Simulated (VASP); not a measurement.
# SnO (P4/nmm) in VASP: further runs

The runs below take SnO through single point, with PBE.

All numbers are computed with VASP 6.6.1; they aren't measurements. Logs are shortened: lines on timing, memory, paths and dates and some standing lists are left out, and cuts for length are marked.

**1. The cell of the first run**

The structure is tetragonal, space group P4/nmm (No. 129). Conventional cell: a = 3.814 Å, b = 3.814 Å, c = 4.887 Å, α = 90.00°, β = 90.00°, γ = 90.00°. Within 2.9 Å of Sn (site symmetry 4mm) lie 4 O at 2.23 Å. Within 2.9 Å of O (site symmetry -4m2) lie 4 Sn at 2.23 Å and 4 O at 2.70 Å.

**2. Single point, PBE**

INCAR reads:

```
SYSTEM = SnO
ALGO = Normal
EDIFF = 1E-6
ENCUT = 520
GGA = PE
ISIF = 2
ISMEAR = -1
LASPH = .TRUE.
LCHARG = .FALSE.
LREAL = .FALSE.
LWAVE = .FALSE.
NBANDS = 28
NELM = 100
PREC = Accurate
SIGMA = 0.03
```

KPOINTS reads:

```
k-points
0
G
  4 4 4
  0 0 0
```

POSCAR reads:

```
SnO
1.0
    3.8136952200      0.0000000000      0.0000000000
    0.0000000000      3.8136952200      0.0000000000
    0.0000000000      0.0000000000      4.8869133000
Sn O
2 2
Direct
    0.5000000000      0.0000000000      0.7646261400
    0.0000000000      0.5000000000      0.2353738600
    0.0000000000      0.0000000000      0.0000000000
    0.5000000000      0.5000000000      0.0000000000
```

Potentials or basis: VASP PAW PBE potentials, release 64 (Sn_d, O).

Command:

```
$ cat potpaw_PBE.64/Sn_d/POTCAR potpaw_PBE.64/O/POTCAR > POTCAR
$ mpirun -np 1 vasp_std > vasp.out
```

OUTCAR:

```text
SYSTEM = SnO
   EDIFF = 1E-6
   ENCUT = 520
   GGA = PE
   ISIF = 2
   ISMEAR = -1
   LASPH = .TRUE.
   LREAL = .FALSE.
   NELM = 100
   PREC = Accurate

 ion  position               nearest neighbor table
   1  0.500  0.000  0.765-   3 2.23   4 2.23   4 2.23   3 2.23   2 3.54   2 3.54   2 3.54   2 3.54
                             2 3.74   2 3.74   2 3.74   2 3.74
   2  0.000  0.500  0.235-   3 2.23   4 2.23   3 2.23   4 2.23   1 3.54   1 3.54   1 3.54   1 3.54
                             1 3.74   1 3.74   1 3.74   1 3.74
   3  0.000  0.000  0.000-   1 2.23   2 2.23   2 2.23   1 2.23
   4  0.500  0.500  0.000-   1 2.23   2 2.23   1 2.23   2 2.23

  LATTYP: Found a simple tetragonal cell.
 ALAT       =     3.8136952200
 C/A-ratio  =     1.2814116016

  Lattice vectors:

 A1 = (   3.8136952200,   0.0000000000,   0.0000000000)
 A2 = (   0.0000000000,   3.8136952200,   0.0000000000)
 A3 = (   0.0000000000,   0.0000000000,   4.8869133000)

Analysis of symmetry for initial positions (statically):
=====================================================================
 Subroutine PRICEL returns:
 Original cell was already a primitive cell.

 Routine SETGRP: Setting up the symmetry group for a
 simple tetragonal supercell.

 Subroutine GETGRP returns: Found 16 space group operations
 (whereof  8 operations were pure point group operations)
 out of a pool of 16 trial point group operations.

The static configuration has the point symmetry D_2d.
 The point group associated with its full space group is D_4h.

Analysis of symmetry for dynamics (positions and initial velocities):
=====================================================================
 Subroutine PRICEL returns:
 Original cell was already a primitive cell.

 Routine SETGRP: Setting up the symmetry group for a
 simple tetragonal supercell.

 Subroutine GETGRP returns: Found 16 space group operations
 (whereof  8 operations were pure point group operations)
 out of a pool of 16 trial point group operations.

The dynamic configuration has the point symmetry D_2d.
 The point group associated with its full space group is D_4h.

 Subroutine INISYM returns: Found 16 space group operations
 (whereof  8 operations are pure point group operations),
 and found     1 'primitive' translations

----------------------------------------------------------------------------------------

                                     Primitive cell
[... 86 lines left out ...]
   ENCUT  =  520.0 eV  38.22 Ry    6.18 a.u.   7.09  7.09  9.09*2*pi/ulx,y,z
   NELM   =    100;   NELMIN=  2; NELMDL= -5     # of ELM steps
   EDIFF  = 0.1E-05   stopping-criterion for ELM
   LREAL  =      F    real-space projection
   EDIFFG = 0.1E-04   stopping-criterion for IOM
   NSW    =      0    number of steps for IOM
   IBRION =     -1    ionic relax: 0-MD 1-quasi-New 2-CG
   NFREE  =      0    steps in history (QN), initial steepest desc. (CG)
   ISIF   =      2    stress and relaxation
   ISYM   =      2    0-nonsym 1-usesym 2-fastsym
   POTIM  = 0.5000    time-step for ionic-motion
   TEBEG  =    0.0;   TEEND  =   0.0 temperature during run
   PSTRESS=    0.0 pullay stress
   NELECT =      40.0000    total number of electrons
   NUPDOWN=      -1.0000    fix difference up-down
   EMIN   =  10.00;   EMAX   =-10.00  energy-range for DOS
   EFERMI =   0.00;   METHOD = LEGACY
   ISMEAR =    -1;   SIGMA  =   0.03  broadening in eV -4-tet -1-fermi 0-gaus
   EFERMI_NEDOS =   21; number of points for ismear=-14 and -15
   IALGO  =     38    algorithm
   IMIX   =      4    mixing-type and parameters
     AMIX     =   0.40;   BMIX     =  1.00
     AMIX_MAG =   1.60;   BMIX_MAG =  1.00
  volume/ion in A,a.u.               =      17.77       119.91
  Fermi-wavevector in a.u.,A,eV,Ry     =   1.351614  2.554180 24.855939  1.826860
  Thomas-Fermi vector in A             =   2.479021
   LORBIT       =      0    0 simple, 1 ext, 2 COOP (PROOUT), +10 PAW based schemes
   GGA     = PE    functional components
   LHFCALC =     F    Hartree Fock is set to
   AEXX    =    0.0000 exact exchange contribution
   IVDW    =     0    specifies the selected vdW correction
   LEPSILON=     F    determine dielectric tensor
   LRPA    =     F    only Hartree local field effects (RPA)
 non-spin polarized calculation
  energy-cutoff  :      520.00
  volume of cell :       71.08
 maximum number of plane-waves:      1936
   NGX = 15   NGY = 15   NGZ = 19

 number of electron      39.9999978 magnetization

 Free energy of the ion-electron system (eV)
  ---------------------------------------------------
  ext. energy  EPLUGINS =         0.00000000
  ---------------------------------------------------
  free energy    TOTEN  =       -22.67600701 eV

  energy without entropy =      -22.67538326  energy(sigma->0) =      -22.67569514

 E-fermi :   7.0772     XC(G=0): -10.1711

 val. band max:        7.0074608034   @ k =   0.0000   0.0000   0.0000
 cond. band min:       7.1690886842   @ k =   0.5000   0.5000   0.0000
 fundamental gap:      0.1616278808
 Fermi energy:         7.0771603601

 k-point     1 :       0.0000    0.0000    0.0000
  band No.  band energies     occupation
      1     -14.9935      2.00000
      2     -14.5576      2.00000
      3     -14.5573      2.00000
      4     -14.5573      2.00000
      5     -14.5152      2.00000
      6     -14.5051      2.00000
[... 547 lines left out ...]
     27      17.0029      0.00000
     28      17.0029      0.00000

------------------------ aborting loop because EDIFF is reached ----------------------------------------

  FORCE on cell =-STRESS in cart. coord.  units (eV):
  Direction    XX          YY          ZZ          XY          YZ          ZX
  --------------------------------------------------------------------------------------
  -------------------------------------------------------------------------------------
  Total        1.8520315      1.8520315      1.4600420      0.0000000     -0.0000000      0.0000000
  in kB       41.7476800     41.7476800     32.9116255      0.0000000     -0.0000000      0.0000000
  external PRESSURE =      38.8023285 kB  Pullay stress =       0.0000000 kB

 VOLUME and BASIS-vectors are now :
 -----------------------------------------------------------------------------
  energy-cutoff  :      520.00
  volume of cell :       71.08
      direct lattice vectors                 reciprocal lattice vectors
     3.813695220  0.000000000  0.000000000     0.262212878  0.000000000  0.000000000
     0.000000000  3.813695220  0.000000000     0.000000000  0.262212878  0.000000000
     0.000000000  0.000000000  4.886913300     0.000000000  0.000000000  0.204628144

 POSITION                                       TOTAL-FORCE (eV/Angst)
 -----------------------------------------------------------------------------------
      1.90685      0.00000      3.73666         0.000000      0.000000     -0.465406
      0.00000      1.90685      1.15025        -0.000000      0.000000      0.465406
      0.00000      0.00000      0.00000        -0.000000     -0.000000      0.000000
      1.90685      1.90685      0.00000        -0.000000      0.000000      0.000000
 -----------------------------------------------------------------------------------
    total drift:                                0.000000      0.000000      0.000000

  FREE ENERGIE OF THE ION-ELECTRON SYSTEM (eV)
  ---------------------------------------------------
  free  energy   TOTEN  =       -22.6760070101 eV

  energy  without entropy=      -22.6753832602  energy(sigma->0) =      -22.67569514
```

OSZICAR:

```text
N       E                     dE             d eps       ncg     rms          rms(c)
DAV:   1     0.415894149728E+03    0.41589E+03   -0.19868E+04  1056   0.218E+03
DAV:   2     0.379679964651E+02   -0.37793E+03   -0.36161E+03  1032   0.541E+02
DAV:   3    -0.234842480859E+02   -0.61452E+02   -0.60348E+02  1192   0.179E+02
DAV:   4    -0.263246203534E+02   -0.28404E+01   -0.28267E+01  1140   0.417E+01
DAV:   5    -0.263927337798E+02   -0.68113E-01   -0.68102E-01  1108   0.703E+00    0.117E+01
DAV:   6    -0.227059408633E+02    0.36868E+01   -0.16863E+01  1620   0.447E+01    0.496E+00
DAV:   7    -0.226945959066E+02    0.11345E-01   -0.20310E+00  1192   0.861E+00    0.248E+00
DAV:   8    -0.226814858844E+02    0.13110E-01   -0.26210E-01  1352   0.352E+00    0.806E-01
DAV:   9    -0.226750746971E+02    0.64112E-02   -0.40708E-02  1616   0.212E+00    0.239E-01
DAV:  10    -0.226762974334E+02   -0.12227E-02   -0.65822E-03  1372   0.726E-01    0.137E-01
DAV:  11    -0.226759818175E+02    0.31562E-03   -0.18754E-03  1488   0.405E-01    0.204E-02
DAV:  12    -0.226760143737E+02   -0.32556E-04   -0.25121E-04  1052   0.923E-02    0.315E-02
DAV:  13    -0.226760075147E+02    0.68590E-05   -0.27810E-05  1296   0.513E-02    0.594E-03
DAV:  14    -0.226760070101E+02    0.50460E-06   -0.58630E-06  1264   0.151E-02
   1 F= -.22676007E+02 E0= -.22675695E+02  d E =-.623750E-03
```

stdout:

```text
POSCAR found type information on POSCAR SnO
 POSCAR found :  2 types and       4 ions
 scaLAPACK will be used
 LDA part: xc-table for (Slater+PW92), standard interpolation
 POSCAR, INCAR and KPOINTS ok, starting setup
 FFT: planning ... GRIDC
 FFT: planning ... GRID_SOFT
 FFT: planning ... GRID
 WAVECAR not read
 entering main loop
```

Wall time 48 s (1 thread of Intel Xeon 8259CL, shared host); peak memory 0.18 GiB.

What came out:

```
Free energy            : -22.6760 eV
Pressure               : 3.9 GPa
Largest force          : 0.465 eV/Å
Band gap on the k mesh : 0.16 eV (least direct gap 2.03 eV)
```

Forces on the atoms (eV/Å):
```
Sn   0.000  0.000 -0.465
Sn   0.000  0.000  0.465
O    0.000  0.000  0.000
O    0.000  0.000  0.000
```

Caveat: the cell stands under pressure; semilocal functionals underestimate gaps, and a narrow one can read as zero; spin-orbit coupling is left out, which moves the levels of the heavy elements.

**3. Single point, PBE**

INCAR reads:

```
  PREC = Accurate
  ENCUT = 520
  EDIFF = 1E-6
  ISMEAR = 0
  SIGMA = 0.028999999999999998
  LREAL = F
  LASPH = T
  NELM = 80
  ALGO = Normal
  ISIF = 2
  LWAVE = F
  LCHARG = F
  GGA = PE
  NBANDS = 28
```

KPOINTS reads:

```
Automatic mesh
0
Gamma
  7 7 6
```

POSCAR is that of step 2.

Potentials or basis: VASP PAW PBE potentials, release 64 (Sn_d, O).

Command:

```
$ cat potpaw_PBE.64/Sn_d/POTCAR potpaw_PBE.64/O/POTCAR > POTCAR
$ mpirun -np 1 vasp_std > vasp.out
```

Wall time 89 s (1 thread of Intel Xeon 8259CL, shared host); peak memory 0.21 GiB.

It converged, with:

```yaml
Free_energy: -22.6852 eV
Pressure: 3.8 GPa
Largest_force: 0.455 eV/Å
Band_gap_on_the_k_mesh: 0.38 eV (least direct gap 2.05 eV)
```

Forces in eV/Å, atoms in the order of the input:
```
Sn   0.000  0.000 -0.455
Sn   0.000  0.000  0.455
O    0.000  0.000  0.000
O    0.000  0.000  0.000
```

Stress tensor (GPa, compression positive):
```
4.14 0.00 0.00
0.00 4.14 0.00
0.00 0.00 3.22
```

Levels at points of the mesh, in eV from the valence-band top:
```tsv
k point	band 18	band 19	band 20	band 21	band 22	band 23
(0.00, 0.00, 0.00)	-3.18	-3.18	0.00	2.05	4.27	4.74
(0.00, 0.00, 0.50)	-3.19	-3.19	-2.21	1.68	3.03	3.03
```

Caveat: the cell stands under pressure; semilocal functionals underestimate gaps, and a narrow one can read as zero; spin-orbit coupling is left out, which moves the levels of the heavy elements. A k mesh can miss the band edges.
